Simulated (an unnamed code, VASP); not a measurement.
## Two plane-wave programs on Al2O3

INCAR

```
SYSTEM = Al2O3
PREC     = Accurate       ! precision mode
ENCUT    = 600            ! plane-wave cutoff, eV
EDIFF    = 1E-6           ! SCF threshold, eV
ISMEAR   = 0              ! smearing method
SIGMA    = 0.05           ! smearing width, eV
LREAL    = .False.        ! projectors in reciprocal space
LASPH    = .True.         ! aspherical terms in the spheres
NELM     = 120            ! most SCF steps
ALGO     = Normal         ! electronic algorithm
ISIF     = 2              ! what is computed and relaxed
LWAVE    = .False.        ! write WAVECAR
LCHARG   = .False.        ! write CHGCAR
GGA      = PE             ! functional
NBANDS   = 35             ! bands
GGA_COMPAT= .False.
```

KPOINTS

```
regular mesh
0
Gamma
  6 6 6
  0 0 0
```

File POSCAR:

```
Al2O3
1.0
    2.4043544273      1.4428357111      4.3918347593
   -2.4043544273      1.4428357111      4.3918347593
    0.0000000000     -2.7216283163      4.3397789590
Al O
4 6
Direct
    0.8521479317      0.8521479317      0.8521479317
    0.6478520683      0.6478520683      0.6478520683
    0.1478520683      0.1478520683      0.1478520683
    0.3521479317      0.3521479317      0.3521479317
    0.0561765926      0.4438234074      0.7500000000
    0.7500000000      0.0561765926      0.4438234074
    0.4438234074      0.7500000000      0.0561765926
    0.9438234074      0.5561765926      0.2500000000
    0.2500000000      0.9438234074      0.5561765926
    0.5561765926      0.2500000000      0.9438234074
```

Input for the unnamed code:

```yaml
crystal:
  lattice:
    - [2.4043544273, 1.4428357111, 4.3918347593]
    - [-2.4043544273, 1.4428357111, 4.3918347593]
    - [0.0, -2.7216283163, 4.339778959]
  atoms:
    - { symbol: Al, position: [0.8521479317, 0.8521479317, 0.8521479317] }
    - { symbol: Al, position: [0.6478520683, 0.6478520683, 0.6478520683] }
    - { symbol: Al, position: [0.1478520683, 0.1478520683, 0.1478520683] }
    - { symbol: Al, position: [0.3521479317, 0.3521479317, 0.3521479317] }
    - { symbol: O, position: [0.0561765926, 0.4438234074, 0.75] }
    - { symbol: O, position: [0.75, 0.0561765926, 0.4438234074] }
    - { symbol: O, position: [0.4438234074, 0.75, 0.0561765926] }
    - { symbol: O, position: [0.9438234074, 0.5561765926, 0.25] }
    - { symbol: O, position: [0.25, 0.9438234074, 0.5561765926] }
    - { symbol: O, position: [0.5561765926, 0.25, 0.9438234074] }
basis:
  ecutwfc: 420
kpoints:
  mp_grid: { grid: [6, 6, 6] }
hamiltonian:
  xc: pbe
scf:
  occupations: { method: gaussian, width: 0.05 }
output:
  forces: true
  stress: true
  eigenvalues: true
```

Change from the starting cell: strain +0.0250 x Voigt [0, 0, 0, 1, 0, 0], atoms carried along.

Alike in both runs: task single point; functional PBE; k mesh 6 × 6 × 6; occupations gaussian, width 0.05 eV; no spin polarisation.

```csv
,VASP,unnamed code
version,VASP 6.6.1,unnamed code
potentials or method,"VASP PAW PBE potentials, release 64 (Al, O)","scalar-relativistic, plane waves, PAW"
plane-wave cutoff (eV),600,420
valence electrons in the cell,48,48
```

|  | VASP | unnamed code | unnamed code less VASP |
| --- | --- | --- | --- |
| gap on the k mesh at the Fermi level (eV) | 5.84 | 5.84 | +0.002 |
| least direct gap on the mesh (eV) | 5.84 | 5.84 | +0.002 |
| pressure (GPa) | -0.3 | 0.2 | +0.47 |
| traceless stress, the component that is largest in VASP (GPa) | -3.62 | -3.60 | +0.018 |
| rms of the force components (eV/Å) | 0.064 | 0.064 | -0.0004 |

Atom by atom the forces differ by 0.002 eV/Å (rms over components).

Time and hardware:

- unnamed code: 2.8 s of wall time on 2 threads of an Intel Xeon 6975P-C (Granite Rapids), started by `dft run input.yaml --threads 2 --pin off --max-ram 5120MiB --backend cpu --events-out ev --progress --plain --runs-dir out`.

Each time is that of a single run on a host shared with other jobs, which can slow it. A time includes anything else that the run computed. The unnamed code was a development build. These times show the scale of the cost.
